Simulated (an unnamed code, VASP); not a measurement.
ScB2Sb3: VASP beside the unnamed code

```
Sc B Sb
1.0
     3.50436    0.00000    0.00000
     0.00000    3.50436    0.00000
     0.00000    0.00000   12.23326
Sc B Sb
1 2 3
Direct
  0.50000 0.50000 0.15158
  0.00000 0.00000 0.02411
  0.50000 0.50000 0.49128
  0.00000 0.00000 0.65145
  0.00000 0.00000 0.32937
  0.50000 0.50000 0.85221
```

Change from the starting cell: species swapped into the Zr3TiCu2 type (P4mm, No. 99).

Alike in both runs: task relaxation of cell and atoms; functional PBE; k mesh 6 × 6 × 2; occupations gaussian, width 0.1 eV; no spin polarisation.

```csv
,VASP,unnamed code
version,VASP 6.6.1,unnamed code
potentials or method,"VASP PAW PBE potentials, release 64 (Sc_sv, B, Sb)","scalar-relativistic, plane waves, PAW"
plane-wave cutoff (eV),600,420
valence electrons in the cell,32,62
```

|  | VASP | unnamed code | unnamed code less VASP |
| --- | --- | --- | --- |
| gap on the k mesh at the Fermi level, each at its own relaxed structure (eV) | none | none | - |
| relaxed volume (Å³/atom) | 19.64 | 19.53 | -0.116 |
| relaxed length of the cell vector where the two differ most in proportion (Å) | 10.742 | 10.249 | -0.4923 |

A gap of «none» marks a metal or a gap that the smearing closes. VASP's potentials hold 32 valence electrons a cell and the unnamed code's 62, so a difference there can come from the potentials and not from the codes.

Neither program's run includes spin-orbit coupling. Noted on VASP's run: the volume moved by over 15 %.

Run times:

|  | VASP | unnamed code |
| --- | --- | --- |
| wall time | not given | 245 s |
| run on | 1 core | 1 thread |
| processor | virtual AMD Turin | Intel Xeon at 2.7 GHz |
| launch command | `mpirun -np 1 vasp_std > vasp.out` | `dft run input.yaml --threads 1 --pin off --max-ram 2560MiB --backend cpu --events-out ev --progress --plain --runs-dir out` |

Each run was timed once on a host shared with other jobs, which can slow it. The unnamed code's time covers its whole relaxation, of 24 steps. The unnamed code was a development build. These times show the scale of the cost.
